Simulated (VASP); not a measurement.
Write the native input for VASP 6.6.1 that does the following.

* Task: relaxation of cell and atoms
* Functional: PBE
* Potentials or basis: VASP PAW PBE potentials, release 64 (Si, O)
* Cutoff: 600 eV
* k mesh: 6 × 6 × 4
* Occupations: gaussian, width 0.01 eV
* Spin: no spin polarisation
* Target pressure: 30 GPa
* Dipole correction: no
* Further INCAR settings: ALGO = Normal; EDIFF = 1e-07; IBRION = 2; EDIFFG = -0.02; NSW = 80; ISIF = 3

The structure of SiO2 lies in POSCAR:

```
SiO2
1.0
    4.9163600000      0.0000000000      0.0000000000
   -2.4581800000      4.2576900000      0.0000000000
    0.0000000000      0.0000000000      5.4084000000
Si O
3 6
Direct
    0.4697300000      0.0000000000      0.6666666667
    0.0000000000      0.4697300000      0.3333333333
    0.5302700000      0.5302700000      0.0000000000
    0.4135400000      0.2675800000      0.7855800000
    0.7324200000      0.1459600000      0.4522500000
    0.8540400000      0.5864600000      0.1189100000
    0.2675800000      0.4135400000      0.2144200000
    0.1459600000      0.7324200000      0.5477500000
    0.5864600000      0.8540400000      0.8810900000
```

The input as run:

INCAR

```
SYSTEM = SiO2
PREC     = Accurate       ! precision mode
ENCUT    = 600            ! plane-wave cutoff, eV
EDIFF    = 1E-7           ! SCF threshold, eV
ISMEAR   = 0              ! smearing method
SIGMA    = 0.01           ! smearing width, eV
LREAL    = .FALSE.        ! projectors in reciprocal space
LASPH    = .TRUE.         ! aspherical terms in the spheres
NELM     = 120            ! most SCF steps
ALGO     = Normal         ! electronic algorithm
ISIF     = 3              ! what is computed and relaxed
LWAVE    = .FALSE.        ! write WAVECAR
LCHARG   = .FALSE.        ! write CHGCAR
GGA      = PE             ! functional
IBRION   = 2              ! ionic algorithm
NSW      = 80             ! ionic steps
EDIFFG   = -0.02          ! ionic threshold
PSTRESS  = 300.0        
GGA_COMPAT= .FALSE.      
NELMIN   = 4
```

KPOINTS

```
regular mesh
0
G
  6 6 4
  0 0 0
```

Potentials or basis: VASP PAW PBE potentials, release 64 (Si, O).

The run is started by

```sh
$ cat potpaw_PBE.64/Si/POTCAR potpaw_PBE.64/O/POTCAR > POTCAR
$ mpirun -np 1 vasp_std > vasp.out
```

It gave:

* Relaxed volume: 9.15 Å³/atom
* Relaxed cell: a = 4.315 Å, b = 4.315 Å, c = 5.108 Å, α = 90.00°, β = 90.00°, γ = 120.00°
* Space group after relaxing (to 0.1 Å): P3_221 (No. 154)
* Energy change on relaxing (the run minimises the enthalpy): +266.7 meV/atom
* Ionic steps: 31
* Pressure after relaxing: 29.9 GPa
* Largest force after relaxing: 0.013 eV/Å
* Band gap on the k mesh: 6.72 eV (least direct gap 6.87 eV)

Caveat: the cell is relaxed towards a set pressure, so the run minimises the enthalpy, not the energy; the volume moved by over 15 % at a fixed basis, so the end points are rough.

It took 26 min on 1 thread of Oxide Virtual Turin-like Processor, on a shared host, peak memory 0.28 GiB.
